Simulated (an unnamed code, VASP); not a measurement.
Ru in VASP and in the unnamed code

The input INCAR:

```
PREC     = Accurate       # precision mode
ENCUT    = 520            # plane-wave cutoff, eV
EDIFF    = 1E-6           # SCF threshold, eV
ISMEAR   = 0              # smearing method
SIGMA    = 0.15           # smearing width, eV
LREAL    = False          # projectors in reciprocal space
LASPH    = True           # aspherical terms in the spheres
NELM     = 60             # most SCF steps
ALGO     = Fast           # electronic algorithm
ISIF     = 2              # what is computed and relaxed
LWAVE    = False          # write WAVECAR
LCHARG   = True           # write CHGCAR
GGA      = PS             # functional
LELF     = True           # ELF
LVHAR    = True         
NBANDS   = 21             # bands
```

The input KPOINTS:

```
Automatic mesh
0
Gamma
  24 24 12
```

File POSCAR:

```
Ru
1.0
    2.8140313076      0.0000000000      0.0000000000
   -1.4070156538      2.4370225994      0.0000000000
    0.0000000000      0.0000000000      3.9393480000
Ru
2
Direct
    0.3333333333      0.6666666667      0.2500000000
    0.6666666667      0.3333333333      0.7500000000
```

Input for the unnamed code:

```yaml
crystal:
  lattice:
    - [2.8140313076, 0.0, 0.0]
    - [-1.4070156538, 2.4370225994, 0.0]
    - [0.0, 0.0, 3.939348]
  atoms:
    - { symbol: Ru, position: [0.3333333333, 0.6666666667, 0.25] }
    - { symbol: Ru, position: [0.6666666667, 0.3333333333, 0.75] }
basis:
  ecutwfc: 420
kpoints:
  mp_grid: { grid: [24, 24, 12] }
hamiltonian:
  xc: pbesol
scf:
  occupations: { method: gaussian, width: 0.15 }
output:
  forces: true
  stress: true
  eigenvalues: true
```

Change from the starting cell: strain +0.040 along x and y, -0.080 along z, atoms carried along.

Alike in both runs: task single point; functional PBEsol; k mesh 24 × 24 × 12; occupations gaussian, width 0.15 eV; no spin polarisation.

|  | VASP | unnamed code |
| --- | --- | --- |
| version | VASP 6.6.1 | unnamed code |
| potentials or method | VASP PAW PBE potentials, release 64 (Ru_pv) | scalar-relativistic, plane waves, PAW |
| plane-wave cutoff (eV) | 520 | 420 |
| valence electrons in the cell | 28 | 32 |

```csv
,VASP,unnamed code,unnamed code less VASP
gap on the k mesh at the Fermi level (eV),none,none,-
pressure (GPa),2.0,2.0,+0.04
"traceless stress, the component that is largest in VASP (GPa)",32.43,32.39,-0.047
```

VASP's potentials were made for PBE, not for PBEsol. A gap of «none» marks a metal or a gap that the smearing closes. VASP's potentials hold 28 valence electrons a cell and the unnamed code's 32, so a difference there can come from the potentials and not from the codes.

Cost of the runs:

- unnamed code: 6.5 s of wall time on 1 thread of an Intel Xeon Platinum 8488C (Sapphire Rapids), started by `dft run input.yaml --threads 1 --pin off --max-ram 2560MiB --backend cpu --events-out ev --progress --plain --runs-dir out`.

Each time is that of a single run on a shared host, so it is rough. A time includes anything else that the run computed. The unnamed code was a development build.
